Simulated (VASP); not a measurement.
# Sc (P6_3/mmc) in VASP: single point with LDA

Aim: the single point of Sc with LDA.

Everything below comes from runs of VASP 6.6.1. Logs are shortened: lines on timing, memory, paths and dates and some standing lists are left out, and cuts for length are marked.

## 1. The cell of the first run

It takes space group P6_3/mmc (No. 194, hexagonal). The conventional cell has a = 3.230 Å, b = 3.230 Å, c = 4.985 Å, α = 90.00°, β = 90.00°, γ = 120.00°. Sc (site symmetry -6m2) has 12 Sc at 3.11 to 3.23 Å within 4.1 Å.

## 2. Single point, LDA

Contents of INCAR:

```
  PREC = Accurate
  ENCUT = 500
  EDIFF = 1E-6
  ISMEAR = 0
  SIGMA = 0.1
  LREAL = F
  LASPH = T
  NELM = 120
  ALGO = Normal
  ISIF = 2
  LWAVE = F
  LCHARG = F
  GGA = CA
  NBANDS = 18
  GGA_COMPAT = F
```

Contents of KPOINTS:

```
regular mesh
0
Gamma
  15 15 8
```

Contents of POSCAR:

```
Sc
1.0
    3.2296266496      0.0000000000      0.0000000000
   -1.6148133248      2.7969387233      0.0000000000
    0.0000000000      0.0000000000      4.9850562319
Sc
2
Direct
    0.3333333333      0.6666666667      0.2500000000
    0.6666666667      0.3333333333      0.7500000000
```

Potentials or basis: VASP PAW LDA potentials, release 64 (Sc_sv).

Started as:

```bash
$ cat potpaw_LDA.64/Sc_sv/POTCAR > POTCAR
$ mpirun -np 1 vasp_std > vasp.out
```

OUTCAR:

```text
PREC = Accurate
   ENCUT = 500
   EDIFF = 1E-6
   ISMEAR = 0
   LREAL = F
   LASPH = T
   NELM = 120
   ISIF = 2
   GGA = CA

 ion  position               nearest neighbor table
   1  0.333  0.667  0.250-   2 3.11   2 3.11   2 3.11   2 3.11   2 3.11   2 3.11
   2  0.667  0.333  0.750-   1 3.11   1 3.11   1 3.11   1 3.11   1 3.11   1 3.11

  LATTYP: Found a hexagonal cell.
 ALAT       =     3.2296266496
 C/A-ratio  =     1.5435394777

  Lattice vectors:

 A1 = (   3.2296266496,   0.0000000000,   0.0000000000)
 A2 = (  -1.6148133248,   2.7969387233,   0.0000000000)
 A3 = (   0.0000000000,   0.0000000000,   4.9850562319)

Analysis of symmetry for initial positions (statically):
=====================================================================
 Subroutine PRICEL returns:
 Original cell was already a primitive cell.

 Routine SETGRP: Setting up the symmetry group for a
 hexagonal supercell.

 Subroutine GETGRP returns: Found 24 space group operations
 (whereof 12 operations were pure point group operations)
 out of a pool of 24 trial point group operations.

The static configuration has the point symmetry D_3d.
 The point group associated with its full space group is D_6h.

Analysis of symmetry for dynamics (positions and initial velocities):
=====================================================================
 Subroutine PRICEL returns:
 Original cell was already a primitive cell.

 Routine SETGRP: Setting up the symmetry group for a
 hexagonal supercell.

 Subroutine GETGRP returns: Found 24 space group operations
 (whereof 12 operations were pure point group operations)
 out of a pool of 24 trial point group operations.

The dynamic configuration has the point symmetry D_3d.
 The point group associated with its full space group is D_6h.

 Subroutine INISYM returns: Found 24 space group operations
 (whereof 12 operations are pure point group operations),
 and found     1 'primitive' translations

----------------------------------------------------------------------------------------

                                     Primitive cell

  volume of cell :      45.0304

  direct lattice vectors                    reciprocal lattice vectors
     3.229626650  0.000000000  0.000000000     0.309633313  0.178766877  0.000000000
    -1.614813325  2.796938723  0.000000000     0.000000000  0.357533753  0.000000000
     0.000000000  0.000000000  4.985056232     0.000000000  0.000000000  0.200599543

  length of vectors
     3.229626650  3.229626650  4.985056232     0.357533753  0.357533753  0.200599543

  position of ions in fractional coordinates (direct lattice)
     0.333333333  0.666666667  0.250000000
     0.666666667  0.333333333  0.750000000

  ion indices of the primitive-cell ions
   primitive index   ion index
                 1           1
                 2           2

----------------------------------------------------------------------------------------

 KPOINTS: regular mesh

Automatic generation of k-mesh.
 Grid dimensions read from file:
 generate k-points for:   15   15    8

 Generating k-lattice:

  Cartesian coordinates                     Fractional coordinates (reciprocal lattice)
     0.020642221  0.011917792  0.000000000     0.066666667  0.000000000  0.000000000
     0.000000000  0.023835584  0.000000000     0.000000000  0.066666667  0.000000000
     0.000000000  0.000000000  0.025074943     0.000000000  0.000000000  0.125000000

  Length of vectors
     0.023835584  0.023835584  0.025074943

  Shift w.r.t. Gamma in fractional coordinates (k-lattice)
     0.000000000  0.000000000  0.000000000

 Subroutine IBZKPT returns following result:
 ===========================================

 Found    135 irreducible k-points:

 Following reciprocal coordinates:
            Coordinates               Weight
  0.000000  0.000000  0.000000      1.000000
  0.066667  0.000000  0.000000      6.000000
  0.133333 -0.000000  0.000000      6.000000
  0.200000 -0.000000  0.000000      6.000000
  0.266667 -0.000000  0.000000      6.000000
  0.333333  0.000000  0.000000      6.000000
[... 16 lines left out ...]
  0.333333  0.200000  0.000000     12.000000
  0.400000  0.200000  0.000000      6.000000
 [... further k-points ...]
   k-points           NKPTS =    135   k-points in BZ     NKDIM =    135   number of bands    NBANDS=     18
   number of dos      NEDOS =    301   number of ions     NIONS =      2
   total plane-waves  NPLWV =  20736
   dimension x,y,z NGX =    24 NGY =   24 NGZ =   36
   dimension x,y,z NGXF=    48 NGYF=   48 NGZF=   72
   ions per type =               2
   NGX,Y,Z   is equivalent  to a cutoff of  12.35, 12.35, 12.01 a.u.
   NGXF,Y,Z  is equivalent  to a cutoff of  24.71, 24.71, 24.01 a.u.
 SYSTEM =  unknown system
   PREC   = accura    normal or accurate (medium, high low for compatibility)
   ISTART =      0    job   : 0-new  1-cont  2-samecut
   ICHARG =      2    charge: 1-file 2-atom 10-const
   ISPIN  =      1    spin polarized calculation?
   LNONCOLLINEAR =      F non collinear calculations
   LSORBIT =      F    spin-orbit coupling
   LASPH  =      T    aspherical Exc in radial PAW
   ENCUT  =  500.0 eV  36.75 Ry    6.06 a.u.   5.89  5.89  9.09*2*pi/ulx,y,z
   NELM   =    120;   NELMIN=  2; NELMDL= -5     # of ELM steps
   EDIFF  = 0.1E-05   stopping-criterion for ELM
   LREAL  =      F    real-space projection
   EDIFFG = 0.1E-04   stopping-criterion for IOM
   NSW    =      0    number of steps for IOM
   IBRION =     -1    ionic relax: 0-MD 1-quasi-New 2-CG
   NFREE  =      0    steps in history (QN), initial steepest desc. (CG)
   ISIF   =      2    stress and relaxation
   ISYM   =      2    0-nonsym 1-usesym 2-fastsym
   POTIM  = 0.5000    time-step for ionic-motion
   TEBEG  =    0.0;   TEEND  =   0.0 temperature during run
   PSTRESS=    0.0 pullay stress
   NELECT =      22.0000    total number of electrons
   NUPDOWN=      -1.0000    fix difference up-down
   EMIN   =  10.00;   EMAX   =-10.00  energy-range for DOS
   EFERMI =   0.00;   METHOD = LEGACY
   ISMEAR =     0;   SIGMA  =   0.10  broadening in eV -4-tet -1-fermi 0-gaus
   EFERMI_NEDOS =   21; number of points for ismear=-14 and -15
   IALGO  =     38    algorithm
   IMIX   =      4    mixing-type and parameters
     AMIX     =   0.40;   BMIX     =  1.00
     AMIX_MAG =   1.60;   BMIX_MAG =  1.00
  volume/ion in A,a.u.               =      22.52       151.94
  Fermi-wavevector in a.u.,A,eV,Ry     =   1.289379  2.436573 22.619663  1.662498
  Thomas-Fermi vector in A             =   2.421275
   LORBIT       =      0    0 simple, 1 ext, 2 COOP (PROOUT), +10 PAW based schemes
   GGA     = CA    functional components
   LHFCALC =     F    Hartree Fock is set to
   AEXX    =    0.0000 exact exchange contribution
   IVDW    =     0    specifies the selected vdW correction
   LEPSILON=     F    determine dielectric tensor
   LRPA    =     F    only Hartree local field effects (RPA)
 non-spin polarized calculation
 Gauss-broadening in eV      SIGMA  =   0.10
  energy-cutoff  :      500.00
  volume of cell :       45.03
 maximum number of plane-waves:      1164
 NGX is ok and might be reduce to    24

 number of electron      21.9999994 magnetization

 Free energy of the ion-electron system (eV)
  ---------------------------------------------------
  ext. energy  EPLUGINS =         0.00000000
  ---------------------------------------------------
  free energy    TOTEN  =       -13.45831100 eV

  energy without entropy =      -13.44112655  energy(sigma->0) =      -13.44971877

 E-fermi :   3.9969     XC(G=0): -10.5219

 val. band max:        3.9912305733   @ k =   0.2000   0.2000   0.2500
 cond. band min:       4.0036210835   @ k =   0.2000   0.2000   0.3750
 fundamental gap:      0.0123905102
 Fermi energy:         3.9968505643

 k-point     1 :       0.0000    0.0000    0.0000
  band No.  band energies     occupation
      1     -44.5920      2.00000
      2     -44.4779      2.00000
      3     -23.8637      2.00000
      4     -23.3828      2.00000
      5     -23.3828      2.00000
      6     -23.2872      2.00000
[... 10 lines left out ...]
     17       6.4109      0.00000
     18       6.4109      0.00000

 k-point     2 :       0.0667    0.0000    0.0000
  band No.  band energies     occupation
      1     -44.5889      2.00000
      2     -44.4769      2.00000
      3     -23.8555      2.00000
      4     -23.3981      2.00000
      5     -23.3883      2.00000
      6     -23.3035      2.00000
[... 10 lines left out ...]
     17       6.3253      0.00000
     18       6.3425      0.00000

 k-point     3 :       0.1333   -0.0000    0.0000
  band No.  band energies     occupation
      1     -44.5797      2.00000
      2     -44.4743      2.00000
      3     -23.8316      2.00000
      4     -23.4416      2.00000
      5     -23.4033      2.00000
      6     -23.3487      2.00000
[... 10 lines left out ...]
     17       6.3860      0.00000
     18       6.4276      0.00000

 k-point     4 :       0.2000   -0.0000    0.0000
  band No.  band energies     occupation
      1     -44.5657      2.00000
      2     -44.4707      2.00000
      3     -23.7943      2.00000
      4     -23.5063      2.00000
      5     -23.4247      2.00000
      6     -23.4134      2.00000
[... 375 lines left out ...]
      4     -23.6306      2.00000
      5     -23.6122      2.00000
      6     -23.4979      2.00000
[... 10 lines left out ...]
     17       7.9434      0.00000
     18       8.3023      0.00000

 k-point    23 :       0.3333    0.2000    0.0000
  band No.  band energies     occupation
      1     -44.4994      2.00000
      2     -44.4688      2.00000
      3     -23.6978      2.00000
      4     -23.6091      2.00000
      5     -23.5850      2.00000
      6     -23.5361      2.00000
[... 10 lines left out ...]
     17       8.1405      0.00000
     18       8.2889      0.00000

 k-point    24 :       0.4000    0.2000    0.0000
  band No.  band energies     occupation
      1     -44.4939      2.00000
      2     -44.4708      2.00000
      3     -23.7098      2.00000
      4     -23.6010      2.00000
      5     -23.5628      2.00000
      6     -23.5569      2.00000
[... 10 lines left out ...]
     17       8.1302      0.00000
     18       8.2894      0.00000

 [... further k-points ...]

------------------------ aborting loop because EDIFF is reached ----------------------------------------

  FORCE on cell =-STRESS in cart. coord.  units (eV):
  Direction    XX          YY          ZZ          XY          YZ          ZX
  --------------------------------------------------------------------------------------
  -------------------------------------------------------------------------------------
  Total        0.0230154      0.0230154      0.0231377      0.0000000      0.0000000      0.0000000
  in kB        0.8188850      0.8188850      0.8232385      0.0000000      0.0000000      0.0000000
  external PRESSURE =       0.8203361 kB  Pullay stress =       0.0000000 kB

 VOLUME and BASIS-vectors are now :
 -----------------------------------------------------------------------------
  energy-cutoff  :      500.00
  volume of cell :       45.03
      direct lattice vectors                 reciprocal lattice vectors
     3.229626650  0.000000000  0.000000000     0.309633313  0.178766877  0.000000000
    -1.614813325  2.796938723  0.000000000     0.000000000  0.357533753  0.000000000
     0.000000000  0.000000000  4.985056232     0.000000000  0.000000000  0.200599543

 POSITION                                       TOTAL-FORCE (eV/Angst)
 -----------------------------------------------------------------------------------
     -0.00000      1.86463      1.24626         0.000000      0.000000      0.000000
      1.61481      0.93231      3.73879        -0.000000      0.000000      0.000000
 -----------------------------------------------------------------------------------
    total drift:                               -0.000000      0.000000     -0.000000

  FREE ENERGIE OF THE ION-ELECTRON SYSTEM (eV)
  ---------------------------------------------------
  free  energy   TOTEN  =       -13.4583109983 eV

  energy  without entropy=      -13.4411265481  energy(sigma->0) =      -13.44971877
```

Run time: 82 s. Hardware: 1 thread of Intel Xeon 8481C, shared host; peak memory 0.2 GiB.

Results:

```yaml
Free_energy: -13.4583 eV
Pressure: 0.1 GPa
Band_gap_on_the_k_mesh: zero (bands 11 and 12 overlap by 1.66 eV)
```
